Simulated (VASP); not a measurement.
Zr: electric field gradients with PBE

Crystal: Zr.

```
CELL_PARAMETERS angstrom
-1.84620 1.81000 1.81000
1.81000 -1.84620 1.81000
1.81000 1.81000 -1.84620
ATOMIC_POSITIONS crystal
Zr 0.00000 0.00000 0.00000
```

This cell differs from its parent crystal: equal xy, yz and zx shear strains of -2 %.

```
Program                : VASP 6.6.1
Task                   : electric field gradients
Functional             : PBE
Potentials or basis    : VASP PAW PBE potentials, release 64 (Zr_sv)
Cutoff                 : 520 eV
k mesh                 : 14 × 14 × 14
Occupations            : fermi-dirac, width 0.08 eV
Spin                   : no spin polarisation
Dipole correction      : no
Further INCAR settings : ALGO = Normal; EDIFF = 1e-08; NBANDS = 12
```

* Pressure: -3.0 GPa
* Band gap on the k mesh: zero (bands 6 and 7 overlap by 1.59 eV)
* Largest electric field gradient by atom: Zr +24.9 V/Å²

Stress tensor (GPa, compression positive):
```
-2.99  0.52  0.52
 0.52 -2.99  0.52
 0.52  0.52 -2.99
```

Levels at points of the mesh, in eV from the Fermi level:
| k point | band 4 | band 5 | band 6 | band 7 | band 8 | band 9 |
| --- | --- | --- | --- | --- | --- | --- |
| (0.00, 0.00, 0.00) | -26.03 | -5.33 | 0.86 | 1.23 | 1.23 | 3.56 |
| (0.50, 0.00, 0.00) | -26.09 | -2.71 | -0.59 | 1.65 | 3.43 | 4.05 |
| (0.50, 0.50, 0.00) | -26.06 | -2.73 | -0.67 | 1.40 | 3.62 | 4.29 |
| (0.50, 0.50, 0.50) | -26.66 | -2.45 | -2.45 | 5.37 | 5.37 | 5.80 |

Electric field gradients, principal values (V/Å²):
```
atom    least   middle  greatest (by size)
1 Zr  -12.457  -12.457              24.914
```

Run time: 75 s on 1 thread of Intel(R) Xeon(R) Platinum 8175M CPU @ 2.50GHz (Skylake/Cascade Lake), on a shared host, peak memory 0.19 GiB.

Caveat: the cell differs from its parent crystal (equal xy, yz and zx shear strains of -2 %); without QUAD_EFG the Cq values of the log hold for a quadrupole moment of 1 mb, not for the nuclei.
